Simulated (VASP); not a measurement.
A run of VASP 6.6.1:

The input INCAR:

```
SYSTEM = TiS2
PREC = Accurate ; ENCUT = 400
EDIFF = 1E-6 ; ISMEAR = 0
SIGMA = 0.02 ; LREAL = .False.
LASPH = .True. ; NELM = 120
ALGO = Normal ; ISIF = 2
LWAVE = .False. ; LCHARG = .True.
LDIPOL = .True. ; IDIPOL = 3
DIPOL = 0.5 0.5 0.500 ; GGA = PE
IVDW = 12 ; LELF = .True.
LVHAR = .True. ; LVACPOTAV = .True.
NBANDS = 19 ; GGA_COMPAT = .False.
NELMDL = -8
```

KPOINTS

```
Automatic mesh
0
Gamma
  9 9 1
  0 0 0
```

File POSCAR:

```
TiS2
1.0
    3.3950000000      0.0000000000      0.0000000000
   -1.6975000000      2.9401562458      0.0000000000
    0.0000000000      0.0000000000     32.0000000000
Ti S
1 2
Direct
    0.0000000000      0.0000000000      0.5000000000
    0.3333333333      0.6666666667      0.5455781250
    0.3333333333      0.6666666667      0.4544218750
```

Potentials or basis: VASP PAW PBE potentials, release 64 (Ti_sv, S).

Run with:

```bash
$ cat potpaw_PBE.64/Ti_sv/POTCAR potpaw_PBE.64/S/POTCAR > POTCAR
$ mpirun -np 1 vasp_std > vasp.out
```

Hardware: 1 thread of Intel Xeon 8481C, with other jobs on the host.

Problem. Estimate the wall time of this run.

Solution. Run time: 100 s on 1 thread of Intel Xeon 8481C (shared host), peak memory 0.36 GiB. Counts: scf iterations 27, k points 12.
